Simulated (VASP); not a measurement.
Write the native input for VASP 6.6.1 that does the following.

```
Task                               : single point
Functional                         : HSE06
Potentials or basis                : VASP PAW PBE potentials, release 64 (W_sv, O, Te)
Cutoff                             : 520 eV
k mesh                             : 6 × 6 × 1
Occupations                        : gaussian, width 0.01 eV
Spin                               : no spin polarisation
Dipole correction                  : yes
Grid for exact exchange (PRECFOCK) : Normal
Further INCAR settings             : ALGO = Normal; EDIFF = 1e-06; NBANDS = 20
Share of exact exchange            : 0.25
Screening parameter                : 0.2079 1/Å
```

System: TeWO, a slab with vacuum.

```
CELL_PARAMETERS angstrom
3.17296 0.00000 0.00000
-1.58648 2.74786 0.00000
0.00000 0.00000 30.64549
ATOMIC_POSITIONS crystal
W 0.33333 0.66667 0.30339
O 0.66667 0.33333 0.33811
Te 0.66667 0.33333 0.23954
```

The input as run:

POSCAR

```
TeWO
1.0
    3.1729585529      0.0000000000      0.0000000000
   -1.5864792765      2.7478627119      0.0000000000
    0.0000000000      0.0000000000     30.6454919224
W O Te
1 1 1
Direct
    0.3333333333      0.6666666667      0.3033886554
    0.6666666667      0.3333333333      0.3381098382
    0.6666666667      0.3333333333      0.2395446324
```

INCAR.step1

```
PREC = Accurate
ENCUT = 520
EDIFF = 1E-5
ISMEAR = 0
SIGMA = 0.01
LREAL = F
LASPH = T
NELM = 120
ALGO = Normal
ISIF = 2
LWAVE = T
LCHARG = F
LDIPOL = T
IDIPOL = 3
DIPOL = 0.5 0.5 0.294
NBANDS = 20
GGA = PE
GGA_COMPAT = F
NELMDL = -8
```

INCAR.step2

```
PREC = Accurate
ENCUT = 520
EDIFF = 1E-6
ISMEAR = 0
SIGMA = 0.01
LREAL = F
LASPH = T
NELM = 120
ALGO = Normal
ISIF = 2
LWAVE = F
LCHARG = F
LDIPOL = T
IDIPOL = 3
DIPOL = 0.5 0.5 0.294
GGA = PE
LHFCALC = T
HFSCREEN = 0.2079
PRECFOCK = Normal
NBANDS = 20
ISTART = 1
GGA_COMPAT = F
```

KPOINTS

```
Automatic mesh
0
Gamma
  6 6 1
```

Potentials or basis: VASP PAW PBE potentials, release 64 (W_sv, O, Te).

Command:

```sh
$ cat potpaw_PBE.64/W_sv/POTCAR potpaw_PBE.64/O/POTCAR potpaw_PBE.64/Te/POTCAR > POTCAR
$ cp INCAR.step1 INCAR
$ mpirun -np 1 vasp_std > vasp.out
$ cp INCAR.step2 INCAR
$ mpirun -np 1 vasp_std > vasp.out
```

It gave:

| Property | Result |
| --- | --- |
| Largest force | 0.339 eV/Å |
| Band gap on the k mesh | 1.29 eV (least direct gap 2.45 eV) |

Caveat: the PAW data sets were made with another functional, which shifts forces and pressure a little; spin-orbit coupling is left out, which moves the levels of the heavy elements.

Run time: 74 min on 1 thread of Intel Xeon 8259CL, on a shared host, peak memory 0.55 GiB.
